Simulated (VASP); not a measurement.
# Zn5O3 (Pm-3m) in VASP: single point with PBE

Aim: the single point of Zn5O3 with PBE.

Everything below comes from runs of VASP 6.6.1. Logs are shortened: lines on timing, memory, paths and dates and some standing lists are left out, and cuts for length are marked.

## Step 1: The cell of the first run

The structure is cubic, space group Pm-3m (No. 221). The conventional cell has a = 4.634 Å, b = 4.634 Å, c = 4.634 Å, α = 90.00°, β = 90.00°, γ = 90.00°. Zn (site symmetry m-3m) has 6 Zn at 2.32 Å within 3.1 Å. Zn (site symmetry 4/mmm) has 2 Zn at 2.32 Å and 4 O at 2.32 Å within 3.1 Å. Within 3.1 Å of Zn (site symmetry m-3m) lie 6 O at 2.32 Å. O (site symmetry 4/mmm) has 6 Zn at 2.32 Å within 3.1 Å.

The cell was generated, and may not be a known phase.

## Step 2: Single point, PBE

The input, INCAR:

```
  PREC = Accurate
  ENCUT = 600
  EDIFF = 1E-6
  ISMEAR = 0
  SIGMA = 0.2
  LREAL = F
  LASPH = T
  NELM = 120
  ALGO = Normal
  ISIF = 2
  LWAVE = F
  LCHARG = F
  GGA = PE
  NBANDS = 49
  GGA_COMPAT = F
```

The input, KPOINTS:

```
Automatic mesh
0
Gamma
  4 4 4
```

The input, POSCAR:

```
Zn5O3
1.0
    4.6343787069      0.0000000000      0.0000000000
    0.0000000000      4.6343787069      0.0000000000
    0.0000000000      0.0000000000      4.6343787069
Zn O
5 3
Direct
    0.0000000000      0.0000000000      0.0000000000
    0.5000000000      0.0000000000      0.0000000000
    0.0000000000      0.5000000000      0.0000000000
    0.0000000000      0.0000000000      0.5000000000
    0.5000000000      0.5000000000      0.5000000000
    0.0000000000      0.5000000000      0.5000000000
    0.5000000000      0.0000000000      0.5000000000
    0.5000000000      0.5000000000      0.0000000000
```

Potentials or basis: VASP PAW PBE potentials, release 64 (Zn, O).

Run with:

```console
$ cat potpaw_PBE.64/Zn/POTCAR potpaw_PBE.64/O/POTCAR > POTCAR
$ mpirun -np 1 vasp_std > vasp.out
```

OUTCAR:

```text
PREC = Accurate
   ENCUT = 600
   EDIFF = 1E-6
   ISMEAR = 0
   LREAL = F
   LASPH = T
   NELM = 120
   ISIF = 2
   GGA = PE

 ion  position               nearest neighbor table
   1  0.000  0.000  0.000-   2 2.32   3 2.32   4 2.32   4 2.32   3 2.32   2 2.32
   2  0.500  0.000  0.000-   1 2.32   7 2.32   8 2.32   7 2.32   8 2.32   1 2.32
   3  0.000  0.500  0.000-   1 2.32   6 2.32   8 2.32   6 2.32   1 2.32   8 2.32
   4  0.000  0.000  0.500-   1 2.32   6 2.32   7 2.32   1 2.32   6 2.32   7 2.32
   5  0.500  0.500  0.500-   6 2.32   7 2.32   8 2.32   8 2.32   7 2.32   6 2.32
   6  0.000  0.500  0.500-   3 2.32   4 2.32   5 2.32   3 2.32   4 2.32   5 2.32
   7  0.500  0.000  0.500-   2 2.32   4 2.32   5 2.32   2 2.32   5 2.32   4 2.32
   8  0.500  0.500  0.000-   2 2.32   3 2.32   5 2.32   5 2.32   2 2.32   3 2.32

  LATTYP: Found a simple cubic cell.
 ALAT       =     4.6343787069

  Lattice vectors:

 A1 = (   4.6343787069,   0.0000000000,   0.0000000000)
 A2 = (   0.0000000000,   4.6343787069,   0.0000000000)
 A3 = (   0.0000000000,   0.0000000000,   4.6343787069)

Analysis of symmetry for initial positions (statically):
=====================================================================
 Subroutine PRICEL returns:
 Original cell was already a primitive cell.

 Routine SETGRP: Setting up the symmetry group for a
 simple cubic supercell.

 Subroutine GETGRP returns: Found 48 space group operations
 (whereof 48 operations were pure point group operations)
 out of a pool of 48 trial point group operations.

The static configuration has the point symmetry O_h .

Analysis of symmetry for dynamics (positions and initial velocities):
=====================================================================
 Subroutine PRICEL returns:
 Original cell was already a primitive cell.

 Routine SETGRP: Setting up the symmetry group for a
 simple cubic supercell.

 Subroutine GETGRP returns: Found 48 space group operations
 (whereof 48 operations were pure point group operations)
 out of a pool of 48 trial point group operations.

The dynamic configuration has the point symmetry O_h .

 Subroutine INISYM returns: Found 48 space group operations
 (whereof 48 operations are pure point group operations),
 and found     1 'primitive' translations

----------------------------------------------------------------------------------------

                                     Primitive cell
[... 93 lines left out ...]
   NFREE  =      0    steps in history (QN), initial steepest desc. (CG)
   ISIF   =      2    stress and relaxation
   ISYM   =      2    0-nonsym 1-usesym 2-fastsym
   POTIM  = 0.5000    time-step for ionic-motion
   TEBEG  =    0.0;   TEEND  =   0.0 temperature during run
   PSTRESS=    0.0 pullay stress
   NELECT =      78.0000    total number of electrons
   NUPDOWN=      -1.0000    fix difference up-down
   EMIN   =  10.00;   EMAX   =-10.00  energy-range for DOS
   EFERMI =   0.00;   METHOD = LEGACY
   ISMEAR =     0;   SIGMA  =   0.20  broadening in eV -4-tet -1-fermi 0-gaus
   EFERMI_NEDOS =   21; number of points for ismear=-14 and -15
   IALGO  =     38    algorithm
   IMIX   =      4    mixing-type and parameters
     AMIX     =   0.40;   BMIX     =  1.00
     AMIX_MAG =   1.60;   BMIX_MAG =  1.00
  volume/ion in A,a.u.               =      12.44        83.96
  Fermi-wavevector in a.u.,A,eV,Ry     =   1.509321  2.852202 30.994736  2.278049
  Thomas-Fermi vector in A             =   2.619658
   LORBIT       =      0    0 simple, 1 ext, 2 COOP (PROOUT), +10 PAW based schemes
   GGA     = PE    functional components
   LHFCALC =     F    Hartree Fock is set to
   AEXX    =    0.0000 exact exchange contribution
   IVDW    =     0    specifies the selected vdW correction
   LEPSILON=     F    determine dielectric tensor
   LRPA    =     F    only Hartree local field effects (RPA)
 non-spin polarized calculation
 Gauss-broadening in eV      SIGMA  =   0.20
  energy-cutoff  :      600.00
  volume of cell :       99.53
 maximum number of plane-waves:      3362
 NGX is ok and might be reduce to    40

 number of electron      78.0000061 magnetization

 Free energy of the ion-electron system (eV)
  ---------------------------------------------------
  ext. energy  EPLUGINS =         0.00000000
  ---------------------------------------------------
  free energy    TOTEN  =       -23.70487973 eV

  energy without entropy =      -23.65504501  energy(sigma->0) =      -23.67996237

 E-fermi :   3.1055     XC(G=0): -11.4367

 val. band max:        3.0888014799   @ k =   0.2500   0.2500   0.0000
 cond. band min:       3.2077102787   @ k =   0.5000   0.5000   0.0000
 fundamental gap:      0.1189087988
 Fermi energy:         3.1054608112

 k-point     1 :       0.0000    0.0000    0.0000
  band No.  band energies     occupation
      1     -15.5845      2.00000
      2     -14.8756      2.00000
      3     -14.8756      2.00000
      4      -6.1603      2.00000
      5      -6.1603      2.00000
      6      -5.9839      2.00000
[... 509 lines left out ...]
     48      12.3326      0.00000
     49      12.3437      0.00000

------------------------ aborting loop because EDIFF is reached ----------------------------------------

  FORCE on cell =-STRESS in cart. coord.  units (eV):
  Direction    XX          YY          ZZ          XY          YZ          ZX
  --------------------------------------------------------------------------------------
  -------------------------------------------------------------------------------------
  Total        0.5084205      0.5084205      0.5084205     -0.0000000      0.0000000     -0.0000000
  in kB        8.1838764      8.1838764      8.1838764     -0.0000000      0.0000000     -0.0000000
  external PRESSURE =       8.1838764 kB  Pullay stress =       0.0000000 kB

 VOLUME and BASIS-vectors are now :
 -----------------------------------------------------------------------------
  energy-cutoff  :      600.00
  volume of cell :       99.53
      direct lattice vectors                 reciprocal lattice vectors
     4.634378707  0.000000000  0.000000000     0.215778654  0.000000000  0.000000000
     0.000000000  4.634378707  0.000000000     0.000000000  0.215778654  0.000000000
     0.000000000  0.000000000  4.634378707     0.000000000  0.000000000  0.215778654

 POSITION                                       TOTAL-FORCE (eV/Angst)
 -----------------------------------------------------------------------------------
      0.00000      0.00000      0.00000         0.000000      0.000000      0.000000
      2.31719      0.00000      0.00000         0.000000      0.000000      0.000000
      0.00000      2.31719      0.00000         0.000000      0.000000      0.000000
      0.00000      0.00000      2.31719         0.000000      0.000000      0.000000
      2.31719      2.31719      2.31719         0.000000      0.000000      0.000000
      0.00000      2.31719      2.31719         0.000000      0.000000      0.000000
      2.31719      0.00000      2.31719         0.000000      0.000000      0.000000
      2.31719      2.31719      0.00000         0.000000      0.000000      0.000000
 -----------------------------------------------------------------------------------
    total drift:                               -0.000000      0.000000     -0.000000

  FREE ENERGIE OF THE ION-ELECTRON SYSTEM (eV)
  ---------------------------------------------------
  free  energy   TOTEN  =       -23.7048797305 eV

  energy  without entropy=      -23.6550450057  energy(sigma->0) =      -23.67996237
```

Run time: 1.8 min. Hardware: 1 thread of Intel Xeon (Emerald Rapids), shared host; peak memory 0.26 GiB.

What came out:

```
Free energy            : -23.7049 eV
Pressure               : 0.8 GPa
Band gap on the k mesh : zero (bands 39 and 40 overlap by 1.47 eV)
```

Levels at points of the mesh, in eV from the Fermi level:
| k point | band 36 | band 37 | band 38 | band 39 | band 40 | band 41 | band 42 | band 43 |
| --- | --- | --- | --- | --- | --- | --- | --- | --- |
| (0.00, 0.00, 0.00) | -3.19 | -3.19 | -3.19 | 0.21 | 0.89 | 0.89 | 1.14 | 1.14 |
| (0.50, 0.00, 0.00) | -3.17 | -3.17 | -2.55 | -1.64 | 0.73 | 0.73 | 2.53 | 3.01 |
| (0.50, 0.50, 0.00) | -2.41 | -2.22 | -2.11 | 0.10 | 0.10 | 0.25 | 3.26 | 4.65 |
| (0.50, 0.50, 0.50) | -2.15 | -2.03 | -2.03 | 1.45 | 1.45 | 1.45 | 2.73 | 2.73 |

The gap in the log of VASP goes by the Fermi energy; the results here count the filled bands.